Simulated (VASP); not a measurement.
# SiC (l.b) in VASP: single point with LDA

Aim: the single point of SiC (l.b) with LDA.

Everything below comes from runs of VASP 6.6.1. Logs are shortened: lines on timing, memory, paths and dates and some standing lists are left out, and cuts for length are marked.

**1. The cell of the first run**

The cell holds a slab with vacuum, 2 atoms: a = 3.110 Å, b = 3.110 Å, c = 18.000 Å, α = 90.00°, β = 90.00°, γ = 120.00°.

**2. Single point, LDA**

INCAR reads:

```
SYSTEM = SiC
ALGO = Normal
DIPOL = 0.5 0.5 0.608
EDIFF = 1E-6
ENCUT = 520
GGA_COMPAT = .False.
IDIPOL = 3
ISIF = 2
ISMEAR = 0
LASPH = .True.
LCHARG = .False.
LDIPOL = .True.
LREAL = .False.
LWAVE = .False.
NBANDS = 11
NELM = 120
NELMDL = -8
PREC = Accurate
SIGMA = 0.04
```

KPOINTS reads:

```
k-points
0
Gamma
  12 12 1
  0 0 0
```

POSCAR reads:

```
SiC
1.0
    3.1101525328      0.0000000000      0.0000000000
   -1.5550762664      2.6934711031      0.0000000000
    0.0000000000      0.0000000000     18.0000000000
Si C
1 1
Direct
    0.0000000000      0.0000000000      0.6074550791
    0.6666666667      0.3333333333      0.6077715652
```

Potentials or basis: VASP PAW LDA potentials, release 64 (Si, C).

Run with:

```sh
$ cat potpaw_LDA.64/Si/POTCAR potpaw_LDA.64/C/POTCAR > POTCAR
$ mpirun -np 1 vasp_std > vasp.out
```

OUTCAR:

```text
SYSTEM = SiC
   EDIFF = 1E-6
   ENCUT = 520
   ISIF = 2
   ISMEAR = 0
   LASPH = .True.
   LREAL = .False.
   NELM = 120
   NELMDL = -8
   PREC = Accurate

 ion  position               nearest neighbor table
   1  0.000  0.000  0.607-   2 1.80   2 1.80   2 1.80
   2  0.667  0.333  0.608-   1 1.80   1 1.80   1 1.80

  LATTYP: Found a hexagonal cell.
 ALAT       =     3.1101525328
 C/A-ratio  =     5.7874974974

  Lattice vectors:

 A1 = (   3.1101525328,   0.0000000000,   0.0000000000)
 A2 = (  -1.5550762664,   2.6934711031,   0.0000000000)
 A3 = (   0.0000000000,   0.0000000000,  18.0000000000)

Analysis of symmetry for initial positions (statically):
=====================================================================
 Subroutine PRICEL returns:
 Original cell was already a primitive cell.

 Routine SETGRP: Setting up the symmetry group for a
 hexagonal supercell.

 Subroutine GETGRP returns: Found  6 space group operations
 (whereof  6 operations were pure point group operations)
 out of a pool of 24 trial point group operations.

The static configuration has the point symmetry C_3v.

Analysis of symmetry for dynamics (positions and initial velocities):
=====================================================================
 Subroutine PRICEL returns:
 Original cell was already a primitive cell.

 Routine SETGRP: Setting up the symmetry group for a
 hexagonal supercell.

 Subroutine GETGRP returns: Found  6 space group operations
 (whereof  6 operations were pure point group operations)
 out of a pool of 24 trial point group operations.

The dynamic configuration has the point symmetry C_3v.

 Subroutine INISYM returns: Found  6 space group operations
 (whereof  6 operations are pure point group operations),
 and found     1 'primitive' translations

----------------------------------------------------------------------------------------

                                     Primitive cell

  volume of cell :     150.7879

  direct lattice vectors                    reciprocal lattice vectors
     3.110152533  0.000000000  0.000000000     0.321527639  0.185634069  0.000000000
    -1.555076266  2.693471103  0.000000000     0.000000000  0.371268138  0.000000000
     0.000000000  0.000000000 18.000000000     0.000000000  0.000000000  0.055555556

  length of vectors
     3.110152533  3.110152533 18.000000000     0.371268138  0.371268138  0.055555556

  position of ions in fractional coordinates (direct lattice)
     0.000000000  0.000000000  0.607455079
     0.666666667  0.333333333  0.607771565

  ion indices of the primitive-cell ions
   primitive index   ion index
                 1           1
                 2           2

----------------------------------------------------------------------------------------

 KPOINTS: k-points

Automatic generation of k-mesh.
 Grid dimensions read from file:
 generate k-points for:   12   12    1

 Generating k-lattice:

  Cartesian coordinates                     Fractional coordinates (reciprocal lattice)
     0.026793970  0.015469506  0.000000000     0.083333333  0.000000000  0.000000000
     0.000000000  0.030939011  0.000000000     0.000000000  0.083333333  0.000000000
     0.000000000  0.000000000  0.055555556     0.000000000  0.000000000  1.000000000

  Length of vectors
     0.030939011  0.030939011  0.055555556

  Shift w.r.t. Gamma in fractional coordinates (k-lattice)
     0.000000000  0.000000000  0.000000000

 Subroutine IBZKPT returns following result:
 ===========================================

 Found     19 irreducible k-points:

 Following reciprocal coordinates:
            Coordinates               Weight
  0.000000  0.000000  0.000000      1.000000
  0.083333 -0.000000  0.000000      6.000000
  0.166667 -0.000000  0.000000      6.000000
  0.250000 -0.000000  0.000000      6.000000
  0.333333 -0.000000  0.000000      6.000000
  0.416667  0.000000  0.000000      6.000000
[... 11 lines left out ...]
  0.333333  0.250000  0.000000     12.000000
  0.333333  0.333333  0.000000      2.000000
   k-points           NKPTS =     19   k-points in BZ     NKDIM =     19   number of bands    NBANDS=     11
   number of dos      NEDOS =    301   number of ions     NIONS =      2
   total plane-waves  NPLWV =  80640
   dimension x,y,z NGX =    24 NGY =   24 NGZ =  140
   dimension x,y,z NGXF=    48 NGYF=   48 NGZF=  280
   ions per type =               1   1
   NGX,Y,Z   is equivalent  to a cutoff of  12.83, 12.83, 12.93 a.u.
   NGXF,Y,Z  is equivalent  to a cutoff of  25.66, 25.66, 25.86 a.u.
 SYSTEM =  SiC
   PREC   = accura    normal or accurate (medium, high low for compatibility)
   ISTART =      0    job   : 0-new  1-cont  2-samecut
   ICHARG =      2    charge: 1-file 2-atom 10-const
   ISPIN  =      1    spin polarized calculation?
   LNONCOLLINEAR =      F non collinear calculations
   LSORBIT =      F    spin-orbit coupling
   LASPH  =      T    aspherical Exc in radial PAW
   ENCUT  =  520.0 eV  38.22 Ry    6.18 a.u.   5.78  5.78 33.47*2*pi/ulx,y,z
   NELM   =    120;   NELMIN=  2; NELMDL= -8     # of ELM steps
   EDIFF  = 0.1E-05   stopping-criterion for ELM
   LREAL  =      F    real-space projection
[... 7 lines left out ...]
   TEBEG  =    0.0;   TEEND  =   0.0 temperature during run
   PSTRESS=    0.0 pullay stress
   NELECT =       8.0000    total number of electrons
   NUPDOWN=      -1.0000    fix difference up-down
   EMIN   =  10.00;   EMAX   =-10.00  energy-range for DOS
   EFERMI =   0.00;   METHOD = LEGACY
   ISMEAR =     0;   SIGMA  =   0.04  broadening in eV -4-tet -1-fermi 0-gaus
   EFERMI_NEDOS =   21; number of points for ismear=-14 and -15
   IALGO  =     38    algorithm
   IMIX   =      4    mixing-type and parameters
     AMIX     =   0.40;   BMIX     =  1.00
     AMIX_MAG =   1.60;   BMIX_MAG =  1.00
  volume/ion in A,a.u.               =      75.39       508.78
  Fermi-wavevector in a.u.,A,eV,Ry     =   0.615152  1.162469  5.148613  0.378412
  Thomas-Fermi vector in A             =   1.672419
   LORBIT       =      0    0 simple, 1 ext, 2 COOP (PROOUT), +10 PAW based schemes
   GGA     = CA    functional components
   LHFCALC =     F    Hartree Fock is set to
   AEXX    =    0.0000 exact exchange contribution
   IVDW    =     0    specifies the selected vdW correction
   LEPSILON=     F    determine dielectric tensor
   LRPA    =     F    only Hartree local field effects (RPA)
 non-spin polarized calculation
 Gauss-broadening in eV      SIGMA  =   0.04
  energy-cutoff  :      520.00
  volume of cell :      150.79
 maximum number of plane-waves:      4082
 NGX is ok and might be reduce to    24
   NGX = 11   NGY = 11   NGZ = 67

 dipolmoment           0.000000      0.000000     -0.000000 electrons x Angstroem

 number of electron       8.0000000 magnetization

 dipolmoment           0.000000      0.000000      0.001363 electrons x Angstroem

 Free energy of the ion-electron system (eV)
  ---------------------------------------------------
  ext. energy  EPLUGINS =         0.00000000
  ---------------------------------------------------
  free energy    TOTEN  =       -15.32572756 eV

  energy without entropy =      -15.32572756  energy(sigma->0) =      -15.32572756

 E-fermi :  -3.2663     XC(G=0):  -2.4646

 val. band max:       -3.4325169469   @ k =   0.3333   0.3333   0.0000
 cond. band min:      -0.9947232856   @ k =   0.5000  -0.0000   0.0000
 fundamental gap:      2.4377936614
 Fermi energy:        -3.2663040078

 k-point     1 :       0.0000    0.0000    0.0000
  band No.  band energies     occupation
      1     -16.9495      2.00000
      2      -7.1889      2.00000
      3      -4.7894      2.00000
      4      -4.7894      2.00000
      5      -0.3803      0.00000
      6       1.5312      0.00000
      7       1.9053      0.00000
      8       2.7373      0.00000
      9       3.1683      0.00000
     10       3.8746      0.00000
     11       3.8746      0.00000

 k-point     2 :       0.0833   -0.0000    0.0000
  band No.  band energies     occupation
      1     -16.8361      2.00000
      2      -7.0702      2.00000
      3      -5.2833      2.00000
      4      -4.9244      2.00000
      5      -0.1907      0.00000
      6       1.6524      0.00000
      7       2.0575      0.00000
      8       2.8872      0.00000
      9       3.2677      0.00000
     10       3.6410      0.00000
     11       4.2312      0.00000

 k-point     3 :       0.1667   -0.0000    0.0000
  band No.  band energies     occupation
      1     -16.4996      2.00000
      2      -6.7178      2.00000
      3      -6.4694      2.00000
      4      -5.2585      2.00000
      5       0.2386      0.00000
      6       1.9713      0.00000
      7       2.3705      0.00000
      8       2.7725      0.00000
      9       3.4293      0.00000
     10       3.8237      0.00000
     11       4.6426      0.00000

 k-point     4 :       0.2500   -0.0000    0.0000
  band No.  band energies     occupation
      1     -15.9530      2.00000
      2      -7.9288      2.00000
      3      -6.1459      2.00000
      4      -5.6532      2.00000
      5       0.6359      0.00000
      6       1.9813      0.00000
      7       2.1825      0.00000
      8       3.3062      0.00000
      9       3.3277      0.00000
     10       4.5807      0.00000
     11       4.7931      0.00000
[... 169 lines left out ...]
 k-point    17 :       0.2500    0.2500    0.0000
  band No.  band energies     occupation
      1     -14.2226      2.00000
      2     -10.1038      2.00000
      3      -8.0980      2.00000
      4      -4.3354      2.00000
      5      -0.1290      0.00000
      6       2.7311      0.00000
      7       3.9620      0.00000
      8       4.2307      0.00000
      9       5.6489      0.00000
     10       5.7854      0.00000
     11       6.2321      0.00000

 k-point    18 :       0.3333    0.2500    0.0000
  band No.  band energies     occupation
      1     -13.6229      2.00000
      2     -10.6962      2.00000
      3      -8.6054      2.00000
      4      -3.7034      2.00000
      5      -0.8012      0.00000
      6       3.1464      0.00000
      7       3.7247      0.00000
      8       4.7314      0.00000
      9       6.6531      0.00000
     10       7.0358      0.00000
     11       7.4181      0.00000

 k-point    19 :       0.3333    0.3333    0.0000
  band No.  band energies     occupation
      1     -13.3819      2.00000
      2     -10.7013      2.00000
      3      -9.0851      2.00000
      4      -3.4325      2.00000
      5      -0.9802      0.00000
      6       3.3195      0.00000
      7       3.6301      0.00000
      8       5.1373      0.00000
      9       7.0834      0.00000
     10       8.1279      0.00000
     11       8.1823      0.00000

------------------------ aborting loop because EDIFF is reached ----------------------------------------

 vacuum level on the upper side and lower side of the slab       (xc-potential included)        -0.108        -0.136

  FORCE on cell =-STRESS in cart. coord.  units (eV):
  Direction    XX          YY          ZZ          XY          YZ          ZX
  --------------------------------------------------------------------------------------
  -------------------------------------------------------------------------------------
  Total       -1.6497695     -1.6497695     -0.0071313      0.0000000      0.0000000      0.0000000
  in kB      -17.5294113    -17.5294113     -0.0757731      0.0000000      0.0000000      0.0000000
  external PRESSURE =     -11.7115319 kB  Pullay stress =       0.0000000 kB

 VOLUME and BASIS-vectors are now :
 -----------------------------------------------------------------------------
  energy-cutoff  :      520.00
  volume of cell :      150.79
      direct lattice vectors                 reciprocal lattice vectors
     3.110152533  0.000000000  0.000000000     0.321527639  0.185634069  0.000000000
    -1.555076266  2.693471103  0.000000000     0.000000000  0.371268138  0.000000000
     0.000000000  0.000000000 18.000000000     0.000000000  0.000000000  0.055555556

 POSITION                                       TOTAL-FORCE (eV/Angst)
 -----------------------------------------------------------------------------------
      0.00000      0.00000     10.93419         0.000000      0.000000      0.036153
      1.55508      0.89782     10.93989        -0.000000      0.000000     -0.036153
 -----------------------------------------------------------------------------------
    total drift:                               -0.000000      0.000000      0.000098

  FREE ENERGIE OF THE ION-ELECTRON SYSTEM (eV)
  ---------------------------------------------------
  free  energy   TOTEN  =       -15.3257275609 eV

  energy  without entropy=      -15.3257275609  energy(sigma->0) =      -15.32572756

 vacuum level on the upper side and lower side of the slab         1.787         1.758
```

Wall time 18 s (1 thread of Intel Xeon 6975P-C (Granite Rapids), shared host); peak memory 0.22 GiB.

What came out:

```
Free energy            : -15.3257 eV
Largest force          : 0.036 eV/Å
Band gap on the k mesh : 2.44 eV, indirect (least direct gap 2.45 eV)
```

Forces in eV/Å, atoms in the order of the input:
```
Si   0.000  0.000  0.036
C    0.000  0.000 -0.036
```
